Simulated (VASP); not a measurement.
# FePt (P4mm) in VASP: single point with PBEsol

Aim: the single point of FePt with PBEsol.

All numbers are computed with VASP 6.6.1; they aren't measurements. Logs are shortened: lines on timing, memory, paths and dates and some standing lists are left out, and cuts for length are marked.

## 1. The cell of the first run

Symmetry: P4mm, No. 99, tetragonal system. The conventional cell has a = 2.722 Å, b = 2.722 Å, c = 3.700 Å, α = 90.00°, β = 90.00°, γ = 90.00°. Fe (site symmetry 4mm) has 8 Pt at 2.53 to 2.81 Å and 4 Fe at 2.72 Å within 3.3 Å. Within 3.3 Å of Pt (site symmetry 4mm) lie 8 Fe at 2.53 to 2.81 Å and 4 Pt at 2.72 Å.

## 2. Single point, PBEsol, collinear spin, ferromagnetic start (atom 2 (Pt) moved by (+0.000, -0.200) A along x and z)

INCAR

```
SYSTEM = FePt
ALGO     = Normal         ! electronic algorithm
EDIFF    = 1E-6           ! SCF threshold, eV
ENCUT    = 520            ! plane-wave cutoff, eV
GGA      = PS             ! functional
ISIF     = 2              ! what is computed and relaxed
ISMEAR   = 0              ! smearing method
ISPIN    = 2              ! spin polarisation
LASPH    = .True.         ! aspherical terms in the spheres
LCHARG   = .True.         ! write CHGCAR
LELF     = .True.         ! ELF
LMAXMIX  = 4              ! l up to which the mixer works
LORBIT   = 11             ! projections on sites
LREAL    = .False.        ! projectors in reciprocal space
LVHAR    = .True.       
LWAVE    = .False.        ! write WAVECAR
MAGMOM   = 3.25 0.45      ! initial moments
NBANDS   = 20             ! bands
NELM     = 150            ! most SCF steps
PREC     = Accurate       ! precision mode
SIGMA    = 0.15           ! smearing width, eV
```

KPOINTS

```
k-points
0
Gamma
  18 18 14
  0 0 0
```

POSCAR

```
FePt
1.0
    2.7216540008      0.0000000000      0.0000000000
    0.0000000000      2.7216540008      0.0000000000
    0.0000000000      0.0000000000      3.7000000000
Fe Pt
1 1
Direct
    0.5000000000      0.5000000000      0.5000000000
    0.0000000000      0.0000000000     -0.0540540541
```

Potentials or basis: VASP PAW PBE potentials, release 64 (Fe, Pt).

Command:

```bash
$ cat potpaw_PBE.64/Fe/POTCAR potpaw_PBE.64/Pt/POTCAR > POTCAR
$ mpirun -np 1 vasp_std > vasp.out
```

OUTCAR:

```text
SYSTEM = FePt
   EDIFF = 1E-6
   ENCUT = 520
   GGA = PS
   ISIF = 2
   ISMEAR = 0
   ISPIN = 2
   LASPH = .True.
   LORBIT = 11
   LREAL = .False.
   NELM = 150
   PREC = Accurate

 ion  position               nearest neighbor table
   1  0.500  0.500  0.500-   2 2.53   2 2.53   2 2.53   2 2.53   2 2.81   2 2.81   2 2.81   2 2.81

   2  0.000  0.000  0.946-   1 2.53   1 2.53   1 2.53   1 2.53   1 2.81   1 2.81   1 2.81   1 2.81

  LATTYP: Found a simple tetragonal cell.
 ALAT       =     2.7216540008
 C/A-ratio  =     1.3594674411

  Lattice vectors:

 A1 = (   2.7216540008,   0.0000000000,   0.0000000000)
 A2 = (   0.0000000000,   2.7216540008,   0.0000000000)
 A3 = (   0.0000000000,   0.0000000000,   3.7000000000)

Analysis of symmetry for initial positions (statically):
=====================================================================
 Subroutine PRICEL returns:
 Original cell was already a primitive cell.

 Routine SETGRP: Setting up the symmetry group for a
 simple tetragonal supercell.

 Subroutine GETGRP returns: Found  8 space group operations
 (whereof  8 operations were pure point group operations)
 out of a pool of 16 trial point group operations.

The static configuration has the point symmetry C_4v.

Analysis of symmetry for dynamics (positions and initial velocities):
=====================================================================
 Subroutine PRICEL returns:
 Original cell was already a primitive cell.

 Routine SETGRP: Setting up the symmetry group for a
 simple tetragonal supercell.

 Subroutine GETGRP returns: Found  8 space group operations
 (whereof  8 operations were pure point group operations)
 out of a pool of 16 trial point group operations.

The dynamic configuration has the point symmetry C_4v.

Analysis of structural, dynamic, and magnetic symmetry:
=====================================================================
 Subroutine PRICEL returns:
 Original cell was already a primitive cell.

 Routine SETGRP: Setting up the symmetry group for a
 simple tetragonal supercell.

 Subroutine GETGRP returns: Found  8 space group operations
 (whereof  8 operations were pure point group operations)
 out of a pool of 16 trial point group operations.

The overall configuration has the point symmetry C_4v.

 Subroutine INISYM returns: Found  8 space group operations
 (whereof  8 operations are pure point group operations),
 and found     1 'primitive' translations

----------------------------------------------------------------------------------------

                                     Primitive cell

  volume of cell :      27.4074

  direct lattice vectors                    reciprocal lattice vectors
     2.721654001  0.000000000  0.000000000     0.367423633  0.000000000  0.000000000
     0.000000000  2.721654001  0.000000000     0.000000000  0.367423633  0.000000000
     0.000000000  0.000000000  3.700000000     0.000000000  0.000000000  0.270270270

  length of vectors
     2.721654001  2.721654001  3.700000000     0.367423633  0.367423633  0.270270270

  position of ions in fractional coordinates (direct lattice)
     0.500000000  0.500000000  0.500000000
     0.000000000  0.000000000  0.945945946

  ion indices of the primitive-cell ions
   primitive index   ion index
                 1           1
                 2           2

----------------------------------------------------------------------------------------

 KPOINTS: k-points

Automatic generation of k-mesh.
 Grid dimensions read from file:
 generate k-points for:   18   18   14

 Generating k-lattice:

  Cartesian coordinates                     Fractional coordinates (reciprocal lattice)
     0.020412424  0.000000000  0.000000000     0.055555556  0.000000000  0.000000000
     0.000000000  0.020412424  0.000000000     0.000000000  0.055555556  0.000000000
     0.000000000  0.000000000  0.019305019     0.000000000  0.000000000  0.071428571

  Length of vectors
     0.020412424  0.020412424  0.019305019

  Shift w.r.t. Gamma in fractional coordinates (k-lattice)
     0.000000000  0.000000000  0.000000000

 Subroutine IBZKPT returns following result:
 ===========================================

 Found    440 irreducible k-points:

 Following reciprocal coordinates:
            Coordinates               Weight
  0.000000  0.000000  0.000000      1.000000
  0.055556  0.000000  0.000000      4.000000
  0.111111  0.000000  0.000000      4.000000
  0.166667  0.000000  0.000000      4.000000
  0.222222  0.000000  0.000000      4.000000
  0.277778  0.000000  0.000000      4.000000
[... 16 lines left out ...]
  0.277778  0.111111  0.000000      8.000000
  0.333333  0.111111  0.000000      8.000000
 [... further k-points ...]
   k-points           NKPTS =    440   k-points in BZ     NKDIM =    440   number of bands    NBANDS=     20
   number of dos      NEDOS =    301   number of ions     NIONS =      2
   total plane-waves  NPLWV =  11200
   dimension x,y,z NGX =    20 NGY =   20 NGZ =   28
   dimension x,y,z NGXF=    40 NGYF=   40 NGZF=   56
   ions per type =               1   1
   NGX,Y,Z   is equivalent  to a cutoff of  12.22, 12.22, 12.58 a.u.
   NGXF,Y,Z  is equivalent  to a cutoff of  24.43, 24.43, 25.16 a.u.
 SYSTEM =  FePt
   PREC   = accura    normal or accurate (medium, high low for compatibility)
   ISTART =      0    job   : 0-new  1-cont  2-samecut
   ICHARG =      2    charge: 1-file 2-atom 10-const
   ISPIN  =      2    spin polarized calculation?
   LNONCOLLINEAR =      F non collinear calculations
   LSORBIT =      F    spin-orbit coupling
   LASPH  =      T    aspherical Exc in radial PAW
   ENCUT  =  520.0 eV  38.22 Ry    6.18 a.u.   5.06  5.06  6.88*2*pi/ulx,y,z
   NELM   =    150;   NELMIN=  2; NELMDL= -5     # of ELM steps
   EDIFF  = 0.1E-05   stopping-criterion for ELM
   LREAL  =      F    real-space projection
   EDIFFG = 0.1E-04   stopping-criterion for IOM
   NSW    =      0    number of steps for IOM
   IBRION =     -1    ionic relax: 0-MD 1-quasi-New 2-CG
   NFREE  =      0    steps in history (QN), initial steepest desc. (CG)
   ISIF   =      2    stress and relaxation
   ISYM   =      2    0-nonsym 1-usesym 2-fastsym
   POTIM  = 0.5000    time-step for ionic-motion
   TEBEG  =    0.0;   TEEND  =   0.0 temperature during run
   PSTRESS=    0.0 pullay stress
   NELECT =      18.0000    total number of electrons
   NUPDOWN=      -1.0000    fix difference up-down
   EMIN   =  10.00;   EMAX   =-10.00  energy-range for DOS
   EFERMI =   0.00;   METHOD = LEGACY
   ISMEAR =     0;   SIGMA  =   0.15  broadening in eV -4-tet -1-fermi 0-gaus
   EFERMI_NEDOS =   21; number of points for ismear=-14 and -15
   IALGO  =     38    algorithm
   IMIX   =      4    mixing-type and parameters
     AMIX     =   0.40;   BMIX     =  1.00
     AMIX_MAG =   1.60;   BMIX_MAG =  1.00
  volume/ion in A,a.u.               =      13.70        92.48
  Fermi-wavevector in a.u.,A,eV,Ry     =   1.423016  2.689111 27.551455  2.024975
  Thomas-Fermi vector in A             =   2.543658
   LORBIT       =     11    0 simple, 1 ext, 2 COOP (PROOUT), +10 PAW based schemes
   GGA     = PS    functional components
   LHFCALC =     F    Hartree Fock is set to
   AEXX    =    0.0000 exact exchange contribution
   IVDW    =     0    specifies the selected vdW correction
   LEPSILON=     F    determine dielectric tensor
   LRPA    =     F    only Hartree local field effects (RPA)
 spin polarized calculation
 Gauss-broadening in eV      SIGMA  =   0.15
  energy-cutoff  :      520.00
  volume of cell :       27.41
 maximum number of plane-waves:       760
   NGX = 11   NGY = 11   NGZ = 13

 number of electron      17.9999998 magnetization       3.2445956

 Free energy of the ion-electron system (eV)
  ---------------------------------------------------
  ext. energy  EPLUGINS =         0.00000000
  ---------------------------------------------------
  free energy    TOTEN  =       -16.11627228 eV

  energy without entropy =      -16.09863892  energy(sigma->0) =      -16.10745560

 E-fermi :   8.6147     XC(G=0): -13.2263

 val. band max:        8.6136029845   @ k =   0.3333   0.1667   0.2143
 cond. band min:       8.6150899948   @ k =   0.5000   0.1667   0.5000
 fundamental gap:      0.0014870103
 Fermi energy:         8.6147099714

 spin component 1

 k-point     1 :       0.0000    0.0000    0.0000
  band No.  band energies     occupation
      1      -1.1045      1.00000
      2       2.1693      1.00000
      3       2.2419      1.00000
      4       5.1412      1.00000
      5       5.1412      1.00000
      6       5.8064      1.00000
[... 12 lines left out ...]
     19      30.1829      0.00000
     20      30.1829      0.00000
[... 507 lines left out ...]
 k-point    24 :       0.3333    0.1111    0.0000
  band No.  band energies     occupation
      1       1.5270      1.00000
      2       3.2772      1.00000
      3       3.8654      1.00000
      4       4.0760      1.00000
      5       4.9597      1.00000
      6       5.6328      1.00000
[... 12 lines left out ...]
     19      30.1475      0.00000
     20      30.6115      0.00000

 [... further k-points ...]

 spin component 2

 k-point     1 :       0.0000    0.0000    0.0000
  band No.  band energies     occupation
      1      -0.9200      1.00000
      2       2.6493      1.00000
      3       2.7425      1.00000
      4       6.1784      1.00000
      5       6.1784      1.00000
      6       7.6975      1.00000
[... 12 lines left out ...]
     19      30.3326      0.00000
     20      30.3326      0.00000
[... 507 lines left out ...]
 k-point    24 :       0.3333    0.1111    0.0000
  band No.  band energies     occupation
      1       1.7372      1.00000
      2       3.7809      1.00000
      3       4.3683      1.00000
      4       4.5968      1.00000
      5       6.0609      1.00000
      6       6.2339      1.00000
[... 12 lines left out ...]
     19      30.3642      0.00000
     20      30.9145      0.00000

 [... further k-points ...]

------------------------ aborting loop because EDIFF is reached ----------------------------------------

  FORCE on cell =-STRESS in cart. coord.  units (eV):
  Direction    XX          YY          ZZ          XY          YZ          ZX
  --------------------------------------------------------------------------------------
  -------------------------------------------------------------------------------------
  Total       -0.2318235     -0.2318235      0.1957854      0.0000000     -0.0000000     -0.0000000
  in kB      -13.5519072    -13.5519072     11.4451987      0.0000000     -0.0000000     -0.0000000
  external PRESSURE =      -5.2195386 kB  Pullay stress =       0.0000000 kB

 VOLUME and BASIS-vectors are now :
 -----------------------------------------------------------------------------
  energy-cutoff  :      520.00
  volume of cell :       27.41
      direct lattice vectors                 reciprocal lattice vectors
     2.721654001  0.000000000  0.000000000     0.367423633  0.000000000  0.000000000
     0.000000000  2.721654001  0.000000000     0.000000000  0.367423633  0.000000000
     0.000000000  0.000000000  3.700000000     0.000000000  0.000000000  0.270270270

 POSITION                                       TOTAL-FORCE (eV/Angst)
 -----------------------------------------------------------------------------------
      1.36083      1.36083      1.85000         0.000000     -0.000000     -1.762112
      0.00000      0.00000      3.50000         0.000000      0.000000      1.762112
 -----------------------------------------------------------------------------------
    total drift:                               -0.000000      0.000000      0.000619

  FREE ENERGIE OF THE ION-ELECTRON SYSTEM (eV)
  ---------------------------------------------------
  free  energy   TOTEN  =       -16.1162722760 eV

  energy  without entropy=      -16.0986389211  energy(sigma->0) =      -16.10745560

 total charge

# of ion       s       p       d       tot
------------------------------------------
    1        0.424   0.475   6.157   7.057
    2        0.721   0.681   8.063   9.464
--------------------------------------------------
tot          1.146   1.156  14.220  16.521

 magnetization (x)

# of ion       s       p       d       tot
------------------------------------------
    1        0.003  -0.005   2.858   2.856
    2       -0.025  -0.062   0.436   0.349
--------------------------------------------------
tot         -0.022  -0.067   3.294   3.205
```

Run time: 6.6 min. Hardware: 1 thread of Intel Xeon 8481C, shared host; peak memory 0.46 GiB.

Results:

```yaml
Free_energy: -16.1163 eV
Pressure: -0.5 GPa
Largest_force: 1.762 eV/Å
Net_moment: 3.24 μB per cell
Site_moments: Fe +2.86; Pt +0.35 μB
Valence_electrons_inside_the_program's_atomic_spheres: Fe 7.06; Pt 9.46
```

Forces in eV/Å, atoms in the order of the input:
```
Fe   0.000  0.000 -1.762
Pt   0.000  0.000  1.762
```

Stress tensor (GPa, compression positive):
```
-1.36  0.00  0.00
 0.00 -1.36  0.00
 0.00  0.00  1.14
```

Caveat: the cell differs from its parent crystal (atom 2 (Pt) moved by (+0.000, -0.200) A along x and z); the PAW data sets were made with another functional, which shifts forces and pressure a little; spin-orbit coupling is left out, which moves the levels of the heavy elements.
